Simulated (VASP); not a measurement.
# GaN (Cmm2) in VASP: further runs

GaN is run at these levels: LDA; tasks: single point.

Everything below comes from runs of VASP 6.6.1. Logs are shortened: lines on timing, memory, paths and dates and some standing lists are left out, and cuts for length are marked.

**1. The cell of the first run**

It takes space group Cmm2 (No. 35, orthorhombic). The conventional cell has a = 6.374 Å, b = 6.374 Å, c = 4.507 Å, α = 90.00°, β = 90.00°, γ = 90.00°. Within 2.2 Å of Ga (site symmetry mm2) lie 2 N at 1.68 Å. Ga (site symmetry mm2) has 4 N at 1.95 Å within 2.6 Å. Ga (site symmetry 2) has 4 N at 1.95 Å within 2.6 Å. Within 2.2 Å of N (site symmetry m) lie 4 Ga at 1.68 to 1.95 Å. N (site symmetry m) has 4 Ga at 1.95 to 2.35 Å within 2.6 Å.

**2. Single point, LDA (atom 1 (Ga) moved -0.600 Å along Cartesian [0 0 1])**

INCAR

```
SYSTEM = GaN
PREC = Accurate
ENCUT = 520
EDIFF = 1E-7
ISMEAR = 0
SIGMA = 0.05
LREAL = .False.
LASPH = .True.
NELM = 60
ALGO = Normal
ISIF = 2
LWAVE = .False.
LCHARG = .False.
NBANDS = 46
```

KPOINTS

```
Automatic mesh
0
Gamma
  6 6 6
  0 0 0
```

POSCAR

```
GaN
1.0
    4.5070012150      0.0000000000      0.0000000000
    0.0000000000     -4.5070012150      0.0000000000
    0.0000000000      0.0000000000     -4.5070012150
Ga N
4 4
Direct
    0.0000000000      0.5000000000      0.6331262122
    0.5000000000      0.0000000000      0.5000000000
    0.5000000000      0.5000000000      0.0000000000
    0.0000000000      0.0000000000      0.0000000000
    0.7500000000      0.7500000000      0.7500000000
    0.2500000000      0.2500000000      0.7500000000
    0.2500000000      0.7500000000      0.2500000000
    0.7500000000      0.2500000000      0.2500000000
```

Potentials or basis: VASP PAW LDA potentials, release 64 (Ga_d, N).

On the command line:

```bash
$ cat potpaw_LDA.64/Ga_d/POTCAR potpaw_LDA.64/N/POTCAR > POTCAR
$ mpirun -np 1 vasp_std > vasp.out
```

OUTCAR:

```text
SYSTEM = GaN
   PREC = Accurate
   ENCUT = 520
   EDIFF = 1E-7
   ISMEAR = 0
   LREAL = .False.
   LASPH = .True.
   NELM = 60
   ISIF = 2

 ion  position               nearest neighbor table
   1  0.000  0.500  0.633-   5 1.68   6 1.68   3 2.80   4 2.80   4 2.80   3 2.80
   2  0.500  0.000  0.500-   5 1.95   6 1.95   7 1.95   8 1.95
   3  0.500  0.500  0.000-   5 1.95   6 1.95   7 1.95   8 1.95   1 2.80   1 2.80
   4  0.000  0.000  0.000-   5 1.95   6 1.95   7 1.95   8 1.95   1 2.80   1 2.80
   5  0.750  0.750  0.750-   1 1.68   2 1.95   3 1.95   4 1.95
   6  0.250  0.250  0.750-   1 1.68   2 1.95   3 1.95   4 1.95
   7  0.250  0.750  0.250-   2 1.95   3 1.95   4 1.95
   8  0.750  0.250  0.250-   2 1.95   3 1.95   4 1.95

  LATTYP: Found a simple cubic cell.
 ALAT       =     4.5070012150

  Lattice vectors:

 A1 = (   4.5070012150,   0.0000000000,   0.0000000000)
 A2 = (   0.0000000000,  -4.5070012150,   0.0000000000)
 A3 = (   0.0000000000,   0.0000000000,  -4.5070012150)

Analysis of symmetry for initial positions (statically):
=====================================================================
 Subroutine PRICEL returns:
 Original cell was already a primitive cell.

 Routine SETGRP: Setting up the symmetry group for a
 simple cubic supercell.

 Subroutine GETGRP returns: Found  4 space group operations
 (whereof  2 operations were pure point group operations)
 out of a pool of 48 trial point group operations.

The static configuration has the point symmetry C_2 .
 The point group associated with its full space group is C_2v.

Analysis of symmetry for dynamics (positions and initial velocities):
=====================================================================
 Subroutine PRICEL returns:
 Original cell was already a primitive cell.

 Routine SETGRP: Setting up the symmetry group for a
 simple cubic supercell.

 Subroutine GETGRP returns: Found  4 space group operations
 (whereof  2 operations were pure point group operations)
 out of a pool of 48 trial point group operations.

The dynamic configuration has the point symmetry C_2 .
 The point group associated with its full space group is C_2v.

 Subroutine INISYM returns: Found  4 space group operations
 (whereof  2 operations are pure point group operations),
 and found     1 'primitive' translations

----------------------------------------------------------------------------------------

                                     Primitive cell

  volume of cell :      91.5510

[... 101 lines left out ...]
   LREAL  =      F    real-space projection
   EDIFFG = 0.1E-05   stopping-criterion for IOM
   NSW    =      0    number of steps for IOM
   IBRION =     -1    ionic relax: 0-MD 1-quasi-New 2-CG
   NFREE  =      0    steps in history (QN), initial steepest desc. (CG)
   ISIF   =      2    stress and relaxation
   ISYM   =      2    0-nonsym 1-usesym 2-fastsym
   POTIM  = 0.5000    time-step for ionic-motion
   TEBEG  =    0.0;   TEEND  =   0.0 temperature during run
   PSTRESS=    0.0 pullay stress
   NELECT =      72.0000    total number of electrons
   NUPDOWN=      -1.0000    fix difference up-down
   EMIN   =  10.00;   EMAX   =-10.00  energy-range for DOS
   EFERMI =   0.00;   METHOD = LEGACY
   ISMEAR =     0;   SIGMA  =   0.05  broadening in eV -4-tet -1-fermi 0-gaus
   EFERMI_NEDOS =   21; number of points for ismear=-14 and -15
   IALGO  =     38    algorithm
   IMIX   =      4    mixing-type and parameters
     AMIX     =   0.40;   BMIX     =  1.00
     AMIX_MAG =   1.60;   BMIX_MAG =  1.00
  volume/ion in A,a.u.               =      11.44        77.23
  Fermi-wavevector in a.u.,A,eV,Ry     =   1.511117  2.855596 31.068543  2.283473
  Thomas-Fermi vector in A             =   2.621216
   LORBIT       =      0    0 simple, 1 ext, 2 COOP (PROOUT), +10 PAW based schemes
   GGA     = CA    functional components
   LHFCALC =     F    Hartree Fock is set to
   AEXX    =    0.0000 exact exchange contribution
   IVDW    =     0    specifies the selected vdW correction
   LEPSILON=     F    determine dielectric tensor
   LRPA    =     F    only Hartree local field effects (RPA)
 non-spin polarized calculation
 Gauss-broadening in eV      SIGMA  =   0.05
  energy-cutoff  :      520.00
  volume of cell :       91.55
 maximum number of plane-waves:      2517
 NGX is ok and might be reduce to    36
   NGX = 17   NGY = 17   NGZ = 17

 number of electron      72.0000024 magnetization

 Free energy of the ion-electron system (eV)
  ---------------------------------------------------
  ext. energy  EPLUGINS =         0.00000000
  ---------------------------------------------------
  free energy    TOTEN  =       -53.02767232 eV

  energy without entropy =      -53.02767232  energy(sigma->0) =      -53.02767232

 E-fermi :   5.7300     XC(G=0): -12.1037

 val. band max:        5.5098054800   @ k =   0.0000   0.0000   0.0000
 cond. band min:       6.4048430994   @ k =   0.0000   0.0000   0.0000
 fundamental gap:      0.8950376194
 Fermi energy:         5.7299655545

 k-point     1 :       0.0000    0.0000    0.0000
  band No.  band energies     occupation
      1     -11.9773      2.00000
      2     -10.7676      2.00000
      3      -9.6684      2.00000
      4      -9.4420      2.00000
      5      -9.1896      2.00000
      6      -9.1112      2.00000
[... 1165 lines left out ...]
     45      13.6150      0.00000
     46      14.4364      0.00000

 [... further k-points ...]
[... 5 lines left out ...]
  --------------------------------------------------------------------------------------
  -------------------------------------------------------------------------------------
  Total        5.2494290      5.2494290     -3.9775969      5.7060199      0.0000000      0.0000000
  in kB       91.8670184     91.8670184    -69.6094690     99.8575344      0.0000000      0.0000000
  external PRESSURE =      38.0415226 kB  Pullay stress =       0.0000000 kB

 VOLUME and BASIS-vectors are now :
 -----------------------------------------------------------------------------
  energy-cutoff  :      520.00
  volume of cell :       91.55
      direct lattice vectors                 reciprocal lattice vectors
     4.507001215  0.000000000  0.000000000     0.221877020  0.000000000  0.000000000
     0.000000000 -4.507001215  0.000000000     0.000000000 -0.221877020  0.000000000
     0.000000000  0.000000000 -4.507001215     0.000000000  0.000000000 -0.221877020

 POSITION                                       TOTAL-FORCE (eV/Angst)
 -----------------------------------------------------------------------------------
      0.00000     -2.25350     -2.85350         0.000000      0.000000      7.597149
      2.25350      0.00000     -2.25350         0.000000      0.000000      1.735308
      2.25350     -2.25350      0.00000         0.000000      0.000000     -2.454784
      0.00000      0.00000      0.00000         0.000000      0.000000     -2.454784
      3.38025     -3.38025     -3.38025        -3.002481     -3.002481     -1.792691
      1.12675     -1.12675     -3.38025         3.002481      3.002481     -1.792691
      1.12675     -3.38025     -1.12675        -0.144040      0.144040     -0.418753
      3.38025     -1.12675     -1.12675         0.144040     -0.144040     -0.418753
 -----------------------------------------------------------------------------------
    total drift:                                0.000000     -0.000000     -0.000567

  FREE ENERGIE OF THE ION-ELECTRON SYSTEM (eV)
  ---------------------------------------------------
  free  energy   TOTEN  =       -53.0276723246 eV

  energy  without entropy=      -53.0276723246  energy(sigma->0) =      -53.02767232
```

stdout:

```text
POSCAR found type information on POSCAR GaN
 POSCAR found :  2 types and       8 ions
 scaLAPACK will be used
 LDA part: xc-table for (Slater(with rela. corr.)+CA(PZ))
 , standard interpolation
 POSCAR, INCAR and KPOINTS ok, starting setup
 FFT: planning ... GRIDC
 FFT: planning ... GRID_SOFT
 FFT: planning ... GRID
 WAVECAR not read
 entering main loop
```

It took 4.1 min on 1 thread of Intel Xeon Platinum 8375C at 2.90GHz (Ice Lake), shared host; peak memory 0.28 GiB.

What came out:

```yaml
Free_energy: -53.0277 eV
Pressure: 3.8 GPa
Largest_force: 7.597 eV/Å
Band_gap_on_the_k_mesh: 0.90 eV, direct
```

Forces on the atoms (eV/Å):
```
Ga   0.000  0.000  7.597
Ga   0.000  0.000  1.735
Ga   0.000  0.000 -2.455
Ga   0.000  0.000 -2.455
N   -3.002 -3.002 -1.793
N    3.002  3.002 -1.793
N   -0.144  0.144 -0.419
N    0.144 -0.144 -0.419
```

Levels at points of the mesh, in eV from the valence-band top:
```tsv
k point	band 32	band 33	band 34	band 35	band 36	band 37	band 38	band 39	band 40	band 41
(0.00, 0.00, 0.00)	-2.64	-2.56	-0.59	-0.34	0.00	0.89	1.29	3.11	3.76	5.01
(0.50, 0.00, 0.00)	-3.10	-1.99	-1.96	-1.46	-1.29	3.33	3.59	5.81	5.97	6.15
(0.00, 0.00, 0.50)	-3.45	-3.14	-2.95	-1.29	-0.76	3.36	4.46	4.73	6.05	6.17
(0.50, 0.50, 0.00)	-3.26	-2.97	-2.23	-0.94	-0.28	5.22	5.26	5.41	5.50	6.53
(0.00, 0.50, 0.50)	-2.86	-1.80	-1.62	-1.17	-0.80	5.22	5.27	5.75	5.90	5.96
(0.50, 0.50, 0.50)	-1.61	-1.33	-0.86	-0.83	-0.11	3.35	3.83	4.19	4.21	6.60
```

Caveat: the cell differs from its parent crystal (atom 1 (Ga) moved -0.600 Å along Cartesian [0 0 1]); forces of over 1 eV/Å act on the atoms, so gaps and moduli don't describe the material at rest.

(Part 1 of 2 ends here.)
